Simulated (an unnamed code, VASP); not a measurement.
Fe: VASP beside the unnamed code

```
CELL_PARAMETERS angstrom
1.93853 -3.28545 0.00000
1.93853 3.28545 0.00000
0.00000 0.00000 3.88222
ATOMIC_POSITIONS crystal
Fe 0.15250 0.84750 0.07850
Fe 0.65250 0.34750 0.42150
Fe 0.84750 0.15250 0.92150
Fe 0.34750 0.65250 0.57850
```

Alike in both runs: task single point; functional PBE; k mesh 6 × 6 × 6; occupations gaussian, width 0.1 eV; collinear spin.

|  | VASP | unnamed code |
| --- | --- | --- |
| version | VASP 6.6.1 | unnamed code |
| potentials or method | VASP PAW PBE potentials, release 64 (Fe_sv) | scalar-relativistic, plane waves, PAW |
| plane-wave cutoff (eV) | 690 | 420 |
| valence electrons in the cell | 64 | 64 |

VASP gave:

```
gap on the k mesh at the Fermi level (eV)                     : none
pressure (GPa)                                                : -4.9
traceless stress, the component that is largest in VASP (GPa) : -0.75
rms of the force components (eV/Å)                            : 0.341
net moment per atom (μB)                                      : 0.43
size of the moment on the site where the two differ most (μB) : 0.41
```

Task: Which values does the unnamed code return?

Result: gap on the k mesh at the Fermi level (eV): none; pressure (GPa): -3.7; traceless stress, the component that is largest in VASP (GPa): -0.49; rms of the force components (eV/Å): 0.352; net moment per atom (μB): 0.42; size of the moment on the site where the two differ most (μB): 0.40.

Site moments also hang on the region over which each program counts them. Atom by atom the forces differ by 0.015 eV/Å (rms over components). A gap of «none» marks a metal or a gap that the smearing closes.
